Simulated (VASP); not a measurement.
# PtS2 in VASP: a series of runs

PtS2 is run at these levels: PBEsol, LDA; tasks: relaxation of cell and atoms.

All numbers are computed with VASP 6.6.1; they aren't measurements. Logs are shortened: lines on timing, memory, paths and dates and some standing lists are left out, and cuts for length are marked.

## Step 1: The cell of the first run

The cell holds a slab with vacuum, 3 atoms: a = 3.575 Å, b = 3.575 Å, c = 29.685 Å, α = 90.00°, β = 90.00°, γ = 120.00°.

## Step 2: Relaxation of cell and atoms, PBEsol

Contents of INCAR:

```
SYSTEM = PtS2
  PREC = Accurate
  ENCUT = 600
  EDIFF = 1E-6
  ISMEAR = -1
  SIGMA = 0.02
  LREAL = .False.
  LASPH = .True.
  NELM = 80
  ALGO = Normal
  ISIF = 3
  LWAVE = .False.
  LCHARG = .False.
  LDIPOL = .True.
  IDIPOL = 3
  DIPOL = 0.5 0.5 0.303
  GGA = PS
  IBRION = 2
  NSW = 80
  EDIFFG = -0.005
```

Contents of KPOINTS:

```
regular mesh
0
Gamma
  12 12 1
  0 0 0
```

Contents of POSCAR:

```
PtS2
1.0
    3.5754545132      0.0000000000      0.0000000000
   -1.7877272566      3.0964344385      0.0000000000
    0.0000000000      0.0000000000     29.6849614792
Pt S
1 2
Direct
    0.0000000000      0.0000000000      0.3031838194
    0.3333333333      0.6666666667      0.3445564018
    0.6666666667      0.3333333333      0.2618112370
```

Potentials or basis: VASP PAW PBE potentials, release 64 (Pt, S).

Run with:

```bash
> cat potpaw_PBE.64/Pt/POTCAR potpaw_PBE.64/S/POTCAR > POTCAR
> mpirun -np 1 vasp_std > vasp.out
```

OUTCAR:

```text
SYSTEM = PtS2
   PREC = Accurate
   ENCUT = 600
   EDIFF = 1E-6
   ISMEAR = -1
   LREAL = .False.
   LASPH = .True.
   NELM = 80
   ISIF = 3
   GGA = PS
   IBRION = 2
   NSW = 80
   EDIFFG = -0.005

 ion  position               nearest neighbor table
   1  0.000  0.000  0.303-   3 2.40   2 2.40   3 2.40   2 2.40   3 2.40   2 2.40
   2  0.333  0.667  0.345-   1 2.40   1 2.40   1 2.40
   3  0.667  0.333  0.262-   1 2.40   1 2.40   1 2.40

  LATTYP: Found a hexagonal cell.
 ALAT       =     3.5754545132
 C/A-ratio  =     8.3024301860

  Lattice vectors:

 A1 = (   3.5754545132,   0.0000000000,   0.0000000000)
 A2 = (  -1.7877272566,   3.0964344385,   0.0000000000)
 A3 = (   0.0000000000,   0.0000000000,  29.6849614792)

Analysis of symmetry for initial positions (statically):
=====================================================================
 Subroutine PRICEL returns:
 Original cell was already a primitive cell.

 Routine SETGRP: Setting up the symmetry group for a
 hexagonal supercell.

 Subroutine GETGRP returns: Found 12 space group operations
 (whereof  6 operations were pure point group operations)
 out of a pool of 24 trial point group operations.

The static configuration has the point symmetry C_3v.
 The point group associated with its full space group is D_3d.

Analysis of symmetry for dynamics (positions and initial velocities):
=====================================================================
 Subroutine PRICEL returns:
 Original cell was already a primitive cell.

 Routine SETGRP: Setting up the symmetry group for a
 hexagonal supercell.

 Subroutine GETGRP returns: Found 12 space group operations
 (whereof  6 operations were pure point group operations)
 out of a pool of 24 trial point group operations.

The dynamic configuration has the point symmetry C_3v.
 The point group associated with its full space group is D_3d.

 Subroutine INISYM returns: Found 12 space group operations
 (whereof  6 operations are pure point group operations),
 and found     1 'primitive' translations

----------------------------------------------------------------------------------------

                                     Primitive cell

  volume of cell :     328.6470

  direct lattice vectors                    reciprocal lattice vectors
     3.575454513  0.000000000  0.000000000     0.279684722  0.161476049  0.000000000
    -1.787727257  3.096434439  0.000000000     0.000000000  0.322952099  0.000000000
     0.000000000  0.000000000 29.684961479     0.000000000  0.000000000  0.033687091

  length of vectors
     3.575454513  3.575454513 29.684961479     0.322952099  0.322952099  0.033687091

  position of ions in fractional coordinates (direct lattice)
     0.000000000  0.000000000  0.303183819
     0.333333333  0.666666667  0.344556402
     0.666666667  0.333333333  0.261811237

  ion indices of the primitive-cell ions
   primitive index   ion index
                 1           1
                 2           2
                 3           3

----------------------------------------------------------------------------------------

 KPOINTS: regular mesh

Automatic generation of k-mesh.
 Grid dimensions read from file:
 generate k-points for:   12   12    1

 Generating k-lattice:

  Cartesian coordinates                     Fractional coordinates (reciprocal lattice)
     0.023307060  0.013456337  0.000000000     0.083333333 -0.000000000  0.000000000
     0.000000000  0.026912675  0.000000000     0.000000000  0.083333333  0.000000000
     0.000000000  0.000000000  0.033687091     0.000000000  0.000000000  1.000000000

  Length of vectors
     0.026912675  0.026912675  0.033687091

  Shift w.r.t. Gamma in fractional coordinates (k-lattice)
     0.000000000  0.000000000  0.000000000

 Subroutine IBZKPT returns following result:
 ===========================================

 Found     19 irreducible k-points:

 Following reciprocal coordinates:
            Coordinates               Weight
  0.000000  0.000000  0.000000      1.000000
  0.083333  0.000000  0.000000      6.000000
  0.166667  0.000000  0.000000      6.000000
  0.250000 -0.000000  0.000000      6.000000
  0.333333 -0.000000  0.000000      6.000000
  0.416667  0.000000  0.000000      6.000000
[... 11 lines left out ...]
  0.333333  0.250000  0.000000     12.000000
  0.333333  0.333333  0.000000      2.000000
   k-points           NKPTS =     19   k-points in BZ     NKDIM =     19   number of bands    NBANDS=     15
   number of dos      NEDOS =    301   number of ions     NIONS =      3
   total plane-waves  NPLWV = 216000
   dimension x,y,z NGX =    30 NGY =   30 NGZ =  240
   dimension x,y,z NGXF=    60 NGYF=   60 NGZF=  480
   ions per type =               1   2
   NGX,Y,Z   is equivalent  to a cutoff of  13.95, 13.95, 13.44 a.u.
   NGXF,Y,Z  is equivalent  to a cutoff of  27.90, 27.90, 26.88 a.u.
 SYSTEM =  PtS2
   PREC   = accura    normal or accurate (medium, high low for compatibility)
   ISTART =      0    job   : 0-new  1-cont  2-samecut
   ICHARG =      2    charge: 1-file 2-atom 10-const
   ISPIN  =      1    spin polarized calculation?
   LNONCOLLINEAR =      F non collinear calculations
   LSORBIT =      F    spin-orbit coupling
   LASPH  =      T    aspherical Exc in radial PAW
   ENCUT  =  600.0 eV  44.10 Ry    6.64 a.u.   7.14  7.14 59.29*2*pi/ulx,y,z
   NELM   =     80;   NELMIN=  2; NELMDL= -5     # of ELM steps
   EDIFF  = 0.1E-05   stopping-criterion for ELM
   LREAL  =      F    real-space projection
   EDIFFG = -.5E-02   stopping-criterion for IOM
   NSW    =     80    number of steps for IOM
   IBRION =      2    ionic relax: 0-MD 1-quasi-New 2-CG
   NFREE  =      1    steps in history (QN), initial steepest desc. (CG)
   ISIF   =      3    stress and relaxation
   ISYM   =      2    0-nonsym 1-usesym 2-fastsym
   POTIM  = 0.5000    time-step for ionic-motion
   TEBEG  =    0.0;   TEEND  =   0.0 temperature during run
   PSTRESS=    0.0 pullay stress
   NELECT =      22.0000    total number of electrons
   NUPDOWN=      -1.0000    fix difference up-down
   EMIN   =  10.00;   EMAX   =-10.00  energy-range for DOS
   EFERMI =   0.00;   METHOD = LEGACY
   ISMEAR =    -1;   SIGMA  =   0.02  broadening in eV -4-tet -1-fermi 0-gaus
   EFERMI_NEDOS =   21; number of points for ismear=-14 and -15
   IALGO  =     38    algorithm
   IMIX   =      4    mixing-type and parameters
     AMIX     =   0.40;   BMIX     =  1.00
     AMIX_MAG =   1.60;   BMIX_MAG =  1.00
  volume/ion in A,a.u.               =     109.55       739.27
  Fermi-wavevector in a.u.,A,eV,Ry     =   0.664721  1.256140  6.011783  0.441854
  Thomas-Fermi vector in A             =   1.738495
   LORBIT       =      0    0 simple, 1 ext, 2 COOP (PROOUT), +10 PAW based schemes
   GGA     = PS    functional components
   LHFCALC =     F    Hartree Fock is set to
   AEXX    =    0.0000 exact exchange contribution
   IVDW    =     0    specifies the selected vdW correction
   LEPSILON=     F    determine dielectric tensor
   LRPA    =     F    only Hartree local field effects (RPA)
 conjugate gradient relaxation of ions
 non-spin polarized calculation
  energy-cutoff  :      600.00
  volume of cell :      328.65
 maximum number of plane-waves:     11030
 NGX is ok and might be reduce to    30
   NGX = 15   NGY = 15   NGZ =119

--------------------------------------- Ionic step        1  -------------------------------------------

 number of electron      22.0000002 magnetization

 Free energy of the ion-electron system (eV)
  ---------------------------------------------------
  ext. energy  EPLUGINS =         0.00000000
  ---------------------------------------------------
  free energy    TOTEN  =       -16.91261463 eV

  energy without entropy =      -16.91261463  energy(sigma->0) =      -16.91261463

------------------------ aborting loop because EDIFF is reached ----------------------------------------

  FORCE on cell =-STRESS in cart. coord.  units (eV):
  Direction    XX          YY          ZZ          XY          YZ          ZX
  --------------------------------------------------------------------------------------
  -------------------------------------------------------------------------------------
  Total       -1.8314857     -1.8314857     -1.1202444     -0.0000000      0.0000000      0.0000000
  in kB       -8.9286230     -8.9286230     -5.4612711     -0.0000000      0.0000000      0.0000000
  external PRESSURE =      -7.7728390 kB  Pullay stress =       0.0000000 kB
[... 178 lines left out ...]
--------------------------------------- Ionic step        6  -------------------------------------------

 number of electron      22.0000000 magnetization

 dipolmoment          -0.000000     -0.000000     -0.000010 electrons x Angstroem

 Free energy of the ion-electron system (eV)
  ---------------------------------------------------
  ext. energy  EPLUGINS =         0.00000000
  ---------------------------------------------------
  free energy    TOTEN  =       -16.94009691 eV

  energy without entropy =      -16.94009691  energy(sigma->0) =      -16.94009691

 E-fermi :  -3.7723     XC(G=0):  -2.2682

 val. band max:       -4.2501488287   @ k =   0.1667   0.1667   0.0000
 cond. band min:      -2.4501827911   @ k =   0.2500  -0.0000   0.0000
 fundamental gap:      1.7999660376
 Fermi energy:        -3.7722902514

 k-point     1 :       0.0000    0.0000    0.0000
  band No.  band energies     occupation
      1     -18.4923      2.00000
      2     -16.1004      2.00000
      3     -10.0436      2.00000
      4     -10.0436      2.00000
      5      -9.6483      2.00000
      6      -7.2645      2.00000
      7      -7.2645      2.00000
      8      -5.0581      2.00000
      9      -4.9715      2.00000
     10      -4.5287      2.00000
     11      -4.5287      2.00000
     12      -0.9225      0.00000
     13      -0.9225      0.00000
     14       1.2340      0.00000
     15       1.4555      0.00000
[... 309 lines left out ...]
      1     -16.4572      2.00000
      2     -16.4572      2.00000
      3      -9.8285      2.00000
      4      -9.6320      2.00000
      5      -9.6320      2.00000
      6      -7.8096      2.00000
      7      -7.8096      2.00000
      8      -6.8431      2.00000
      9      -6.6114      2.00000
     10      -4.9939      2.00000
     11      -4.9939      2.00000
     12      -2.0628      0.00000
     13      -2.0628      0.00000
     14       2.7433      0.00000
     15       4.7967      0.00000

------------------------ aborting loop because EDIFF is reached ----------------------------------------

 vacuum level on the upper side and lower side of the slab       (xc-potential included)        -0.235        -0.222

  FORCE on cell =-STRESS in cart. coord.  units (eV):
  Direction    XX          YY          ZZ          XY          YZ          ZX
  --------------------------------------------------------------------------------------
  -------------------------------------------------------------------------------------
  Total        0.0142799      0.0142799      0.0114259      0.0000000     -0.0000000      0.0000000
  in kB        0.0716605      0.0716605      0.0573382      0.0000000     -0.0000000      0.0000000
  external PRESSURE =       0.0668864 kB  Pullay stress =       0.0000000 kB

 VOLUME and BASIS-vectors are now :
 -----------------------------------------------------------------------------
  energy-cutoff  :      600.00
  volume of cell :      319.27
      direct lattice vectors                 reciprocal lattice vectors
     3.532473400 -0.000000000  0.000000000     0.283087765  0.163440797 -0.000000000
    -1.766236700  3.059211703 -0.000000000     0.000000000  0.326881595 -0.000000000
     0.000000000  0.000000000 29.543841475    -0.000000000  0.000000000  0.033848002
[... 9 lines left out ...]
  FREE ENERGIE OF THE ION-ELECTRON SYSTEM (eV)
  ---------------------------------------------------
  free  energy   TOTEN  =       -16.9400969071 eV

  energy  without entropy=      -16.9400969071  energy(sigma->0) =      -16.94009691

 reached required accuracy - stopping structural energy minimisation

 vacuum level on the upper side and lower side of the slab         1.866         1.880
```

Wall time 7 min (1 thread of Intel Xeon 6975P-C (Granite Rapids), shared host); peak memory 0.61 GiB.

Results:

| Item | Value |
| --- | --- |
| Free energy | -16.9401 eV |
| Relaxed cell | a = 3.532 Å, b = 3.532 Å, c = 29.544 Å, α = 90.00°, β = 90.00°, γ = 120.00° |
| Space group after relaxing (to 0.1 Å) | P-3m1 (No. 164) |
| Energy gained by relaxing | 9.2 meV/atom |
| Ionic steps | 6 |
| Band gap on the k mesh | 1.80 eV (least direct gap 1.96 eV) |

The path:
```tsv
step	energy change (eV)	largest force (eV/Å)	pressure (GPa)	volume (Å³)
1	0.0000	0.4521	-0.78	328.65
2	0.0672	1.0221	1.70	304.00
3	-0.0274	0.0174	-0.02	319.67
4	-0.0274	0.0273	0.00	319.49
5	-0.0275	0.0157	0.00	319.40
6	-0.0275	0.0007	0.01	319.27
```

Final structure:
```
Pt S
1.0
     3.53247    0.00000    0.00000
    -1.76624    3.05921    0.00000
     0.00000    0.00000   29.54384
Pt S
1 2
Direct
  0.00000 0.00000 0.30318
  0.33333 0.66667 0.34438
  0.66667 0.33333 0.26199
```

Caveat: the PAW data sets were made with another functional, which shifts forces and pressure a little; spin-orbit coupling is left out, which moves the levels of the heavy elements.

## Step 3: Relaxation of cell and atoms, LDA

Contents of INCAR:

```
SYSTEM = PtS2
ALGO = Normal ; DIPOL = 0.5 0.5 0.303
EDIFF = 1E-6 ; EDIFFG = -0.005
ENCUT = 600 ; GGA = CA
IBRION = 2 ; IDIPOL = 3
ISIF = 3 ; ISMEAR = -1
LASPH = .TRUE. ; LCHARG = .FALSE.
LDIPOL = .TRUE. ; LREAL = .FALSE.
LWAVE = .FALSE. ; NELM = 100
NSW = 80 ; PREC = Accurate
SIGMA = 0.02
```

Contents of KPOINTS:

```
k-points
0
G
  12 12 1
  0 0 0
```

POSCAR is that of step 2.

Potentials or basis: VASP PAW LDA potentials, release 64 (Pt, S).

Run with:

```bash
> cat potpaw_LDA.64/Pt/POTCAR potpaw_LDA.64/S/POTCAR > POTCAR
> mpirun -np 1 vasp_std > vasp.out
```

OUTCAR:

```text
SYSTEM = PtS2
   EDIFF = 1E-6
   EDIFFG = -0.005
   ENCUT = 600
   GGA = CA
   IBRION = 2
   ISIF = 3
   ISMEAR = -1
   LASPH = .TRUE.
   LREAL = .FALSE.
   NELM = 100
   NSW = 80
   PREC = Accurate

 ion  position               nearest neighbor table
   1  0.000  0.000  0.303-   3 2.40   2 2.40   3 2.40   2 2.40   3 2.40   2 2.40
   2  0.333  0.667  0.345-   1 2.40   1 2.40   1 2.40
   3  0.667  0.333  0.262-   1 2.40   1 2.40   1 2.40

  LATTYP: Found a hexagonal cell.
 ALAT       =     3.5754545132
 C/A-ratio  =     8.3024301860

  Lattice vectors:

 A1 = (   3.5754545132,   0.0000000000,   0.0000000000)
 A2 = (  -1.7877272566,   3.0964344385,   0.0000000000)
[... 390 lines left out ...]
      4     -10.3002      2.00000
      5      -9.8644      2.00000
      6      -7.4770      2.00000
      7      -7.4770      2.00000
      8      -5.1762      2.00000
      9      -5.1544      2.00000
     10      -4.6485      2.00000
     11      -4.6485      2.00000
     12      -0.9984      0.00000
     13      -0.9984      0.00000
     14       1.1345      0.00000
[... 313 lines left out ...]
      4      -9.8729      2.00000
      5      -9.8729      2.00000
      6      -7.9917      2.00000
      7      -7.9917      2.00000
      8      -7.0378      2.00000
      9      -6.7831      2.00000
     10      -5.1183      2.00000
     11      -5.1183      2.00000
     12      -2.1995      0.00000
     13      -2.1995      0.00000
     14       2.6555      0.00000
     15       4.6084      0.00000

------------------------ aborting loop because EDIFF is reached ----------------------------------------

 vacuum level on the upper side and lower side of the slab       (xc-potential included)        -0.007        -0.007

  FORCE on cell =-STRESS in cart. coord.  units (eV):
  Direction    XX          YY          ZZ          XY          YZ          ZX
  --------------------------------------------------------------------------------------
  -------------------------------------------------------------------------------------
  Total        0.0112933      0.0112933      0.0025691      0.0000000     -0.0000000      0.0000000
  in kB        0.0574257      0.0574257      0.0130638      0.0000000     -0.0000000      0.0000000
  external PRESSURE =       0.0426384 kB  Pullay stress =       0.0000000 kB
[... 18 lines left out ...]
  FREE ENERGIE OF THE ION-ELECTRON SYSTEM (eV)
  ---------------------------------------------------
  free  energy   TOTEN  =       -17.9907602319 eV

  energy  without entropy=      -17.9907602319  energy(sigma->0) =      -17.99076023

 reached required accuracy - stopping structural energy minimisation

 vacuum level on the upper side and lower side of the slab         2.140         2.140
```

OSZICAR:

```text
N       E                     dE             d eps       ncg     rms          rms(c)
DAV:   1     0.193440781539E+03    0.19344E+03   -0.74530E+03   570   0.115E+03
DAV:   2     0.539785634817E+01   -0.18804E+03   -0.18093E+03  1002   0.187E+02
DAV:   3    -0.187540740304E+02   -0.24152E+02   -0.23696E+02   759   0.858E+01
[... 137 lines left out ...]
DAV:   1    -0.179908414566E+02   -0.87299E-04   -0.17059E-03   766   0.360E-01    0.536E-02
DAV:   2    -0.179907736986E+02    0.67758E-04   -0.29137E-04   703   0.186E-01    0.389E-02
DAV:   3    -0.179907655416E+02    0.81570E-05   -0.19194E-05   759   0.441E-02    0.195E-02
DAV:   4    -0.179907604689E+02    0.50727E-05   -0.15771E-05   766   0.215E-02    0.665E-03
DAV:   5    -0.179907602319E+02    0.23694E-06   -0.88377E-07   600   0.105E-02
  14 F= -.17990760E+02 E0= -.17990760E+02  d E =-.698938E-05
```

CONTCAR:

```text
PtS2
   1.00000000000000
     3.5127155592979693    0.0000000000000000   -0.0000000000000000
    -1.7563577796489847    3.0421009106143444   -0.0000000000000000
    -0.0000000000000000   -0.0000000000000003   29.4855228352159422
  Pt              S
     1     2
Direct
     0.0000000000000000    0.0000000000000000    0.3031838193999974
     0.3333333332999970    0.6666666667000030    0.3442991695331387
     0.6666666667000030    0.3333333332999970    0.2620684692668632

  0.00000000E+00  0.00000000E+00  0.00000000E+00
  0.00000000E+00  0.00000000E+00  0.00000000E+00
  0.00000000E+00  0.00000000E+00  0.00000000E+00
```

It took 11 min on 1 thread of Intel Xeon 6975P-C (Granite Rapids), shared host; peak memory 0.49 GiB.

Results:

* Free energy: -17.9908 eV
* Relaxed cell: a = 3.513 Å, b = 3.513 Å, c = 29.486 Å, α = 90.00°, β = 90.00°, γ = 120.00°
* Space group after relaxing (to 0.1 Å): P-3m1 (No. 164)
* Energy gained by relaxing: 19.8 meV/atom
* Ionic steps: 14
* Largest force after relaxing: 0.004 eV/Å
* Band gap on the k mesh: 1.77 eV (least direct gap 1.94 eV)

Forces on the atoms (eV/Å):
```
Pt   0.000  0.000  0.000
S    0.000  0.000  0.004
S    0.000  0.000 -0.004
```

Step by step:
| step | energy change (eV) | largest force (eV/Å) | pressure (GPa) | volume (Å³) |
| --- | --- | --- | --- | --- |
| 1 | 0.0000 | 0.6607 | -1.14 | 328.65 |
| 2 | 0.1636 | 1.6548 | 2.81 | 292.81 |
| 3 | -0.0591 | 0.0225 | -0.04 | 315.71 |
| 4 | -0.0591 | 0.0389 | -0.01 | 315.43 |
| 5 | -0.0591 | 0.0544 | 0.02 | 315.17 |
| 6 | -0.0593 | 0.0024 | -0.04 | 315.65 |
| 7 | -0.0593 | 0.0099 | -0.04 | 315.71 |
| 8 | -0.0595 | 0.0106 | -0.02 | 315.40 |
| 9 | -0.0595 | 0.0115 | -0.01 | 315.19 |
| 10 | -0.0595 | 0.0111 | -0.01 | 315.24 |
| 11 | -0.0595 | 0.0112 | -0.02 | 315.27 |
| 12 | -0.0595 | 0.0108 | -0.02 | 315.33 |
| 13 | -0.0595 | 0.0106 | -0.02 | 315.28 |
| 14 | -0.0595 | 0.0040 | 0.00 | 315.08 |

Final structure:
```yaml
crystal:
  lattice:
    - [3.51272, 0.00000, 0.00000]
    - [-1.75636, 3.04210, 0.00000]
    - [0.00000, 0.00000, 29.48552]
  atoms:
    - { symbol: Pt, position: [0.00000, 0.00000, 0.30318] }
    - { symbol: S, position: [0.33333, 0.66667, 0.34430] }
    - { symbol: S, position: [0.66667, 0.33333, 0.26207] }
```

Levels at points of the mesh, in eV from the valence-band top:
```tsv
k point	band 7	band 8	band 9	band 10	band 11	band 12	band 13	band 14	band 15
(0.00, 0.00, 0.00)	-3.10	-0.80	-0.78	-0.27	-0.27	3.38	3.38	5.51	5.71
(0.50, 0.00, 0.00)	-2.34	-2.26	-2.12	-1.77	-1.48	2.96	3.13	5.51	6.59
```

Caveat: spin-orbit coupling is left out, which moves the levels of the heavy elements.
